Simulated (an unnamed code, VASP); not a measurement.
# Two plane-wave programs on InGaO

```xyz
6
Lattice="3.6906 0.0000 0.0000 -1.8453 3.1962 0.0000 0.0000 0.0000 10.7670" Properties=species:S:1:pos:R:3 pbc="T T T"
In    0.0000    2.1308    8.0752
In    1.8453    1.0654    2.6917
Ga    0.0000    0.0000    5.3835
Ga    0.0000    0.0000    0.0000
O     0.0000    2.1308    2.6917
O     1.8453    1.0654    8.0752
```

Change from the starting cell: species swapped into the PrSbPd type (P6_3/mmc, No. 194).

Alike in both runs: task relaxation of cell and atoms; functional PBE; k mesh 12 × 12 × 4; occupations gaussian, width 0.1 eV; no spin polarisation.

|  | VASP | unnamed code |
| --- | --- | --- |
| version | VASP 6.6.1 | unnamed code |
| potentials or method | VASP PAW PBE potentials, release 64 (In_d, Ga_d, O) | scalar-relativistic, plane waves, PAW |
| plane-wave cutoff (eV) | 600 | 420 |
| valence electrons in the cell | 64 | 64 |

```csv
,VASP,unnamed code,unnamed code less VASP
"gap on the k mesh at the Fermi level, each at its own relaxed structure (eV)",none,none,-
relaxed volume (Å³/atom),21.15,21.17,+0.019
relaxed length of the cell vector where the two differ most in proportion (Å),10.715,10.767,+0.0516
```

A gap of «none» marks a metal or a gap that the smearing closes.

Cost of the runs:

- unnamed code: 39 s of wall time on 1 thread of an Intel Xeon at 2.7 GHz, started by `dft run input.yaml --threads 1 --pin off --max-ram 2560MiB --backend cpu --events-out ev --progress --plain --runs-dir out`.

Each time is that of a single run on a host shared with other jobs, which can slow it. The unnamed code's time covers its whole relaxation, of 2 steps. The unnamed code was a development build. These times show the scale of the cost.
